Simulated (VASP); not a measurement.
Here is a VASP 6.6.1 calculation.

Contents of INCAR:

```
PREC = Accurate
ENCUT = 600
EDIFF = 1E-6
ISMEAR = 0
SIGMA = 0.1
LREAL = F
LASPH = T
NELM = 200
ALGO = Normal
ISIF = 2
LWAVE = F
LCHARG = F
GGA = PE
NBANDS = 30
GGA_COMPAT = F
LMAXMIX = 6
```

KPOINTS

```
Automatic mesh
0
Gamma
  6 6 4
```

The input POSCAR:

```
Tm3ZrO
1.0
    6.7209695025      0.0000000000      0.0000000000
   -3.3604847513      5.8205303272      0.0000000000
    0.0000000000      0.0000000000      3.9347038274
Tm Zr O
3 1 1
Direct
    0.5000000000      0.0000000000      0.5000000000
    0.0000000000      0.5000000000      0.5000000000
    0.5000000000      0.5000000000      0.5000000000
    0.0000000000      0.0000000000      0.5000000000
    0.0000000000      0.0000000000      0.0000000000
```

Potentials or basis: VASP PAW PBE potentials, release 64 (Tm_3, Zr_sv, O), 4f in core.

Run with:

```sh
$ cat potpaw_PBE.64/Tm_3/POTCAR potpaw_PBE.64/Zr_sv/POTCAR potpaw_PBE.64/O/POTCAR > POTCAR
$ mpirun -np 1 vasp_std > vasp.out
```

Q: Predict the band gap on the k mesh.

A: Zero (an odd number of electrons rules out a gap without spin polarisation).

Q: Estimate the pressure.

A: 0.1 GPa.

Stress tensor (GPa, compression positive):
```
 0.14  0.00  0.00
 0.00  0.14  0.00
 0.00  0.00 -0.07
```

Caveat: the k points lie up to 0.40 Å⁻¹ apart, too coarse for converged energies and pressures of a metal; spin-orbit coupling is left out, which moves the levels of the heavy elements; the 4f electrons are frozen in the core, so they carry no moment and show no levels; the run has no spin polarisation. With open d or f shells a metallic result of PBE can be an artefact of self-interaction; +U or a hybrid may open a gap.

Timing: the PBE single point behind this (5 atoms in its input) took 2.5 min (wall time) on one MPI rank of Intel Xeon Platinum 8175M (Skylake/Cascade Lake). The host was shared with other jobs.
